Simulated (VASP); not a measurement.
# SrTiCd6 (R-3m) in VASP: single point with PBE

Aim: the single point of SrTiCd6 with PBE.

Everything below comes from runs of VASP 6.6.1. Logs are shortened: lines on timing, memory, paths and dates and some standing lists are left out, and cuts for length are marked.

**1. The cell of the first run**

Symmetry: R-3m, No. 166, trigonal system. The conventional cell has a = 7.043 Å, b = 7.043 Å, c = 17.253 Å, α = 90.00°, β = 90.00°, γ = 120.00°. Sr (site symmetry -3m) has 6 Cd at 2.67 Å within 3.5 Å. Cd (site symmetry m) has 1 Ti at 2.35 Å and 1 Sr at 2.67 Å and 2 Cd at 3.03 Å within 3.1 Å. Within 3.1 Å of Ti (site symmetry -3m) lie 6 Cd at 2.35 Å.

**2. Single point, PBE**

The input, INCAR:

```
SYSTEM = SrTiCd6
ALGO     = Normal         ! electronic algorithm
EDIFF    = 1E-6           ! SCF threshold, eV
ENCUT    = 500            ! plane-wave cutoff, eV
GGA      = PE             ! functional
GGA_COMPAT= .FALSE.      
ISIF     = 2              ! what is computed and relaxed
ISMEAR   = 1              ! smearing method
LASPH    = .TRUE.         ! aspherical terms in the spheres
LCHARG   = .FALSE.        ! write CHGCAR
LREAL    = .FALSE.        ! projectors in reciprocal space
LWAVE    = .FALSE.        ! write WAVECAR
NBANDS   = 57             ! bands
NELM     = 120            ! most SCF steps
PREC     = Accurate       ! precision mode
SIGMA    = 0.1013         ! smearing width, eV
```

The input, KPOINTS:

```
k-points
0
G
  4 4 4
  0 0 0
```

The input, POSCAR:

```
SrTiCd6
1.0
    3.5216680000      2.0332310000      5.7508580000
   -3.5216680000      2.0332310000      5.7508580000
   -3.5216680000     -6.0997050000      0.0000000000
Sr Cd Ti
1 6 1
Direct
    0.0000000000      0.5000000000      0.5000000000
    0.4680000000      0.7240000000      0.2340000000
    0.9580000000      0.2340000000      0.7240000000
    0.9580000000      0.2340000000      0.2340000000
    0.5320000000      0.2760000000      0.7660000000
    0.0420000000      0.7660000000      0.7660000000
    0.0420000000      0.7660000000      0.2760000000
    0.0000000000      0.0000000000      0.0000000000
```

Potentials or basis: VASP PAW PBE potentials, release 64 (Sr_sv, Cd, Ti_sv).

The run is started by

```bash
$ cat potpaw_PBE.64/Sr_sv/POTCAR potpaw_PBE.64/Cd/POTCAR potpaw_PBE.64/Ti_sv/POTCAR > POTCAR
$ mpirun -np 1 vasp_std > vasp.out
```

OUTCAR:

```text
SYSTEM = SrTiCd6
   EDIFF = 1E-6
   ENCUT = 500
   GGA = PE
   ISIF = 2
   ISMEAR = 1
   LASPH = .TRUE.
   LREAL = .FALSE.
   NELM = 120
   PREC = Accurate

 ion  position               nearest neighbor table
   1  0.000  0.500  0.500-   3 2.67   7 2.67   6 2.67   4 2.67   5 2.67   2 2.67
   2  0.468  0.724  0.234-   8 2.35   1 2.67   7 3.03   6 3.03   3 3.45   4 3.45   3 3.59   4 3.59

   3  0.958  0.234  0.724-   8 2.35   1 2.67   5 3.03   6 3.03   4 3.45   2 3.45   2 3.59   4 3.59

   4  0.958  0.234  0.234-   8 2.35   1 2.67   7 3.03   5 3.03   3 3.45   2 3.45   3 3.59   2 3.59

   5  0.532  0.276  0.766-   8 2.35   1 2.67   3 3.03   4 3.03   7 3.45   6 3.45   7 3.59   6 3.59

   6  0.042  0.766  0.766-   8 2.35   1 2.67   3 3.03   2 3.03   7 3.45   5 3.45   7 3.59   5 3.59

   7  0.042  0.766  0.276-   8 2.35   1 2.67   2 3.03   4 3.03   6 3.45   5 3.45   6 3.59   5 3.59

   8  0.000  0.000  0.000-   3 2.35   7 2.35   4 2.35   5 2.35   6 2.35   2 2.35

  LATTYP: Found a face centered cubic cell.
 ALAT       =     9.9607772325

  Lattice vectors:

 A1 = (   3.5216680000,   2.0332310000,   5.7508580000)
 A2 = (  -3.5216680000,   2.0332310000,   5.7508580000)
 A3 = (   0.0000000000,  -4.0664740000,   5.7508580000)

Analysis of symmetry for initial positions (statically):
=====================================================================
 Subroutine PRICEL returns:
 Original cell was already a primitive cell.

 Routine SETGRP: Setting up the symmetry group for a
 face centered cubic supercell.

 Subroutine GETGRP returns: Found 12 space group operations
 (whereof 12 operations were pure point group operations)
 out of a pool of 48 trial point group operations.

The static configuration has the point symmetry D_3d.

Analysis of symmetry for dynamics (positions and initial velocities):
=====================================================================
 Subroutine PRICEL returns:
 Original cell was already a primitive cell.

 Routine SETGRP: Setting up the symmetry group for a
 face centered cubic supercell.

 Subroutine GETGRP returns: Found 12 space group operations
 (whereof 12 operations were pure point group operations)
 out of a pool of 48 trial point group operations.

The dynamic configuration has the point symmetry D_3d.

 Subroutine INISYM returns: Found 12 space group operations
 (whereof 12 operations are pure point group operations),
 and found     1 'primitive' translations
[... 99 lines left out ...]
   IBRION =     -1    ionic relax: 0-MD 1-quasi-New 2-CG
   NFREE  =      0    steps in history (QN), initial steepest desc. (CG)
   ISIF   =      2    stress and relaxation
   ISYM   =      2    0-nonsym 1-usesym 2-fastsym
   POTIM  = 0.5000    time-step for ionic-motion
   TEBEG  =    0.0;   TEEND  =   0.0 temperature during run
   PSTRESS=    0.0 pullay stress
   NELECT =      94.0000    total number of electrons
   NUPDOWN=      -1.0000    fix difference up-down
   EMIN   =  10.00;   EMAX   =-10.00  energy-range for DOS
   EFERMI =   0.00;   METHOD = LEGACY
   ISMEAR =     1;   SIGMA  =   0.10  broadening in eV -4-tet -1-fermi 0-gaus
   EFERMI_NEDOS =   21; number of points for ismear=-14 and -15
   IALGO  =     38    algorithm
   IMIX   =      4    mixing-type and parameters
     AMIX     =   0.40;   BMIX     =  1.00
     AMIX_MAG =   1.60;   BMIX_MAG =  1.00
  volume/ion in A,a.u.               =      30.88       208.41
  Fermi-wavevector in a.u.,A,eV,Ry     =   1.186253  2.241694 19.146081  1.407197
  Thomas-Fermi vector in A             =   2.322430
   LORBIT       =      0    0 simple, 1 ext, 2 COOP (PROOUT), +10 PAW based schemes
   GGA     = PE    functional components
   LHFCALC =     F    Hartree Fock is set to
   AEXX    =    0.0000 exact exchange contribution
   IVDW    =     0    specifies the selected vdW correction
   LEPSILON=     F    determine dielectric tensor
   LRPA    =     F    only Hartree local field effects (RPA)
 non-spin polarized calculation
 Methfessel and Paxton  Order N= 1 SIGMA  =   0.10
  energy-cutoff  :      500.00
  volume of cell :      247.07
 maximum number of plane-waves:      6314
 NGX is ok and might be reduce to    54

 number of electron      93.9999986 magnetization

 Free energy of the ion-electron system (eV)
  ---------------------------------------------------
  ext. energy  EPLUGINS =         0.00000000
  ---------------------------------------------------
  free energy    TOTEN  =        -1.66213628 eV

  energy without entropy =       -1.65756670  energy(sigma->0) =       -1.66061309

 E-fermi :   1.1330     XC(G=0):  -8.6762

 val. band max:        1.1224135435   @ k =  -0.2500   0.5000   0.2500
 cond. band min:       1.1346990366   @ k =  -0.2500   0.2500   0.5000
 fundamental gap:      0.0122854932
 Fermi energy:         1.1329821630

 k-point     1 :       0.0000    0.0000    0.0000
  band No.  band energies     occupation
      1     -55.2742      2.00000
      2     -34.7558      2.00000
      3     -31.7606      2.00000
      4     -31.7252      2.00000
      5     -31.7252      2.00000
      6     -17.2953      2.00000
[... 769 lines left out ...]
     56       4.2187      0.00000
     57       4.7118      0.00000

------------------------ aborting loop because EDIFF is reached ----------------------------------------

  FORCE on cell =-STRESS in cart. coord.  units (eV):
  Direction    XX          YY          ZZ          XY          YZ          ZX
  --------------------------------------------------------------------------------------
  -------------------------------------------------------------------------------------
  Total       28.2239954     28.2239685     29.4682777     -0.0000000     -0.0000205     -0.0000000
  in kB      183.0244845    183.0243103    191.0932970     -0.0000000     -0.0001329     -0.0000000
  external PRESSURE =     185.7140306 kB  Pullay stress =       0.0000000 kB

 VOLUME and BASIS-vectors are now :
 -----------------------------------------------------------------------------
  energy-cutoff  :      500.00
  volume of cell :      247.07
      direct lattice vectors                 reciprocal lattice vectors
     3.521668000  2.033231000  5.750858000     0.141978176 -0.081971177  0.115924674
    -3.521668000  2.033231000  5.750858000    -0.141978176  0.081971177  0.057962423
    -3.521668000 -6.099705000  0.000000000     0.000000000 -0.163942355  0.057962251

 POSITION                                       TOTAL-FORCE (eV/Angst)
 -----------------------------------------------------------------------------------
     -3.52167     -2.03324      2.87543        -0.000000     -0.000000      0.000000
     -1.72562      0.99628      6.85502         1.261622     -0.728397     -0.010609
      0.00000     -1.99258      6.85502        -0.000000      1.456795     -0.010609
      1.72562      0.99628      6.85502        -1.261622     -0.728397     -0.010609
     -1.79605     -3.02952      4.64669        -1.261622      0.728397      0.010609
     -5.24729     -3.02952      4.64669         1.261622      0.728397      0.010609
     -3.52167     -0.04067      4.64669        -0.000000     -1.456795      0.010609
      0.00000      0.00000      0.00000        -0.000000     -0.000000      0.000000
 -----------------------------------------------------------------------------------
    total drift:                               -0.000000     -0.000000      0.000000

  FREE ENERGIE OF THE ION-ELECTRON SYSTEM (eV)
  ---------------------------------------------------
  free  energy   TOTEN  =        -1.6621362802 eV

  energy  without entropy=       -1.6575667040  energy(sigma->0) =       -1.66061309
```

It took 5.5 min on 1 thread of Intel Xeon 8481C, shared host; peak memory 0.49 GiB.

Results:

```yaml
Free_energy: -1.6621 eV
Pressure: 18.6 GPa
Largest_force: 1.457 eV/Å
Band_gap_on_the_k_mesh: zero (bands 47 and 48 overlap by 1.00 eV)
```

Forces in eV/Å, atoms in the order of the input:
```
Sr   0.000  0.000  0.000
Cd   1.262 -0.728 -0.011
Cd   0.000  1.457 -0.011
Cd  -1.262 -0.728 -0.011
Cd  -1.262  0.728  0.011
Cd   1.262  0.728  0.011
Cd   0.000 -1.457  0.011
Ti   0.000  0.000  0.000
```

Caveat: the cell stands under pressure; forces of over 1 eV/Å act on the atoms, so gaps and moduli don't describe the material at rest.
